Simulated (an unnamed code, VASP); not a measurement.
# One calculation of Sb, two programs

INCAR

```
PREC     = Accurate       # precision mode
ENCUT    = 500            # plane-wave cutoff, eV
EDIFF    = 1E-7           # SCF threshold, eV
ISMEAR   = 0              # smearing method
SIGMA    = 0.1            # smearing width, eV
LREAL    = F              # projectors in reciprocal space
LASPH    = T              # aspherical terms in the spheres
NELM     = 120            # most SCF steps
ALGO     = Normal         # electronic algorithm
ISIF     = 3              # what is computed and relaxed
LWAVE    = F              # write WAVECAR
LCHARG   = F              # write CHGCAR
GGA      = PE             # functional
IBRION   = 2              # ionic algorithm
NSW      = 100            # ionic steps
EDIFFG   = -0.01          # ionic threshold
GGA_COMPAT= F            
NELMIN   = 4
```

KPOINTS

```
regular mesh
0
Gamma
  18 18 6
```

POSCAR

```
Sb
1.0
    3.5162377905      0.0000000000      0.0000000000
   -1.7581188953      3.0451512523      0.0000000000
    0.0000000000      0.0000000000      7.7738108753
Sb
3
Direct
    0.6666666667      0.3333333333      0.6631353853
    0.3333333333      0.6666666667      0.3368646147
    0.0000000000      0.0000000000      0.0000000000
```

Input for the unnamed code:

```yaml
crystal:
  lattice:
    - [3.5162377905, 0.0, 0.0]
    - [-1.7581188953, 3.0451512523, 0.0]
    - [0.0, 0.0, 7.7738108753]
  atoms:
    - { symbol: Sb, position: [0.6666666667, 0.3333333333, 0.6631353853] }
    - { symbol: Sb, position: [0.3333333333, 0.6666666667, 0.3368646147] }
    - { symbol: Sb, position: [0.0, 0.0, 0.0] }
basis:
  ecutwfc: 420
kpoints:
  mp_grid: { grid: [18, 18, 6] }
hamiltonian:
  xc: pbe
scf:
  occupations: { method: gaussian, width: 0.1 }
output:
  forces: true
  stress: true
  eigenvalues: true
  write_density: true
  write_potential: true
  elf: true
  volumetric_format: npy
relax:
  adjacent_minimum: "off"
  f_tol: 0.01
  max_steps: 80
  cell: { stress_tol: 0.05 }
```

Alike in both runs: task relaxation of cell and atoms; functional PBE; k mesh 18 × 18 × 6; occupations gaussian, width 0.1 eV; no spin polarisation.

```csv
,VASP,unnamed code
version,VASP 6.6.1,unnamed code
potentials or method,"VASP PAW PBE potentials, release 64 (Sb)","scalar-relativistic, plane waves, PAW"
plane-wave cutoff (eV),500,420
valence electrons in the cell,15,45
```

The unnamed code gave:

```
gap on the k mesh at the Fermi level, each at its own relaxed structure (eV)  : none
relaxed volume (Å³/atom)                                                      : 30.05
relaxed length of the cell vector where the two differ most in proportion (Å) : 5.401
```

Question: What did VASP give for the same quantities?

Answer: gap on the k mesh at the Fermi level, each at its own relaxed structure (eV): none; relaxed volume (Å³/atom): 30.03; relaxed length of the cell vector where the two differ most in proportion (Å): 5.392.

A gap of «none» marks a metal or a gap that the smearing closes. VASP's potentials hold 15 valence electrons a cell and the unnamed code's 45, so a difference there can come from the potentials and not from the codes.

Spin-orbit coupling is off throughout.

How long it took:

|  | unnamed code | VASP |
| --- | --- | --- |
| wall time | 14 min | not given |
| run on | 1 thread | 1 core |
| processor | Intel Xeon at 2.5 GHz (Skylake/Cascade Lake) | virtual AMD Turin |
| launch command | `dft run input.yaml --threads 1 --pin off --max-ram 2560MiB --backend cpu --events-out ev --progress --plain --runs-dir out` | `mpirun -np 1 vasp_std > vasp.out` |

Each time is that of a single run on a shared host, so it is rough. The unnamed code's time covers its whole relaxation, of 17 steps. The unnamed code was a development build.
